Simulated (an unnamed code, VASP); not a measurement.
Nb: VASP beside the unnamed code

The input INCAR:

```
  PREC = Accurate
  ENCUT = 520
  EDIFF = 1E-6
  ISMEAR = -1
  SIGMA = 0.1
  LREAL = F
  LASPH = T
  NELM = 60
  ALGO = Normal
  ISIF = 2
  LWAVE = F
  LCHARG = F
  GGA = CA
  NBANDS = 12
```

Contents of KPOINTS:

```
Automatic mesh
0
Gamma
  14 14 14
```

The input POSCAR:

```
Nb
1.0
   -1.6231103068      1.6231103068      1.6231103068
    1.6231103068     -1.6231103068      1.6231103068
    1.6231103068      1.6231103068     -1.6231103068
Nb
1
Direct
    0.0000000000      0.0000000000      0.0000000000
```

Input for the unnamed code:

```yaml
crystal:
  lattice:
    - [-1.6231103068, 1.6231103068, 1.6231103068]
    - [1.6231103068, -1.6231103068, 1.6231103068]
    - [1.6231103068, 1.6231103068, -1.6231103068]
  atoms:
    - { symbol: Nb, position: [0.0, 0.0, 0.0] }
hamiltonian:
  xc: lda
  pseudopotentials:
    kind: paw
    paw:
      Nb: "pseudopotentials/Nb.paw"
basis:
  ecutwfc: 500
  fft_grid_basis: typed
kpoints:
  mp_grid: { grid: [14, 14, 14], shift: [0, 0, 0] }
magnetization:
  spin_polarized: false
scf:
  occupations: { method: fermi_dirac, width: 0.1 }
  lower_state_search: "off"
output:
  stress: true
```

Alike in both runs: task single point; functional LDA; k mesh 14 × 14 × 14; occupations fermi-dirac, width 0.1 eV; no spin polarisation.

```csv
,VASP,unnamed code
version,VASP 6.6.1,unnamed code
potentials or method,"VASP PAW LDA potentials, release 64 (Nb_sv), cutoff 520 eV","plane waves (500 eV) with PAW, scalar-relativistic"
valence electrons in the cell,13,13
```

The unnamed code gave:

| Property | Result |
| --- | --- |
| pressure (GPa) | 0.5 |

Question: Which values does VASP return?

Answer: Pressure (GPa): 0.4.

LDA's correlation is that of Perdew and Zunger in VASP and of Perdew and Wang (1992) in the unnamed code.

How long it took:

|  | VASP | unnamed code |
| --- | --- | --- |
| wall time | not given | 0.74 s |
| run on | 1 core | 2 threads |
| processor | Intel Xeon 8259CL | Arm Neoverse V2 |
| launch command | `mpirun -np 1 vasp_std > vasp.out` | `dft run input.yaml --threads 2 --pin off --max-ram 5120MiB --backend cpu --events-out ev --progress --plain --runs-dir out` |

Each run was timed once on a host shared with other jobs, which can slow it. A run may also have computed things that aren't shown. The unnamed code was a development build. These times show the scale of the cost.
